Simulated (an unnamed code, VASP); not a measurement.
**Zr2AlN3: VASP beside the unnamed code**

```
Zr Al N
1.0
    -1.58105    1.58105    6.71223
     1.58105   -1.58105    6.71223
     1.58105    1.58105   -6.71223
Zr Al N
2 1 3
Direct
  0.83330 0.83330 0.00000
  0.16670 0.16670 0.00000
  0.50000 0.50000 0.00000
  0.00000 0.00000 0.00000
  0.65076 0.65076 0.00000
  0.34924 0.34924 0.00000
```

Alike in both runs: functional PBE; k mesh 8 × 8 × 8; occupations gaussian, width 0.1 eV; no spin polarisation.

The unnamed code relaxed the structure, and its values are those at the end. VASP's run is a single point on that final structure, the one shown.

```csv
,VASP,unnamed code
version,VASP 6.6.1,unnamed code
potentials or method,"VASP PAW PBE potentials, release 64 (Zr_sv, Al, N)","scalar-relativistic, plane waves, PAW"
plane-wave cutoff (eV),600,420
valence electrons in the cell,42,42
```

VASP gave:

* gap on the k mesh at the Fermi level (eV): none
* pressure (GPa): -0.4
* rms of the force components (eV/Å): 0.004

Question: Estimate the unnamed code's values.

Answer: gap on the k mesh at the Fermi level (eV): none; pressure (GPa): -0.4; rms of the force components (eV/Å): 0.000.

A gap of «none» marks a metal or a gap that the smearing closes.

Time and hardware:

|  | VASP | unnamed code |
| --- | --- | --- |
| wall time | not given | 144 s |
| run on | 1 core | 1 thread |
| processor | AMD EPYC 7R13 | AMD EPYC (Zen 3) |
| launch command | `mpirun -np 1 vasp_std > vasp.out` | `dft run input.yaml --threads 1 --pin off --max-ram 2560MiB --backend cpu --events-out ev --progress --plain --runs-dir out` |

Each run was timed once on a shared host, so it is rough. The unnamed code's time covers its whole relaxation, of 8 steps. The unnamed code was a development build.
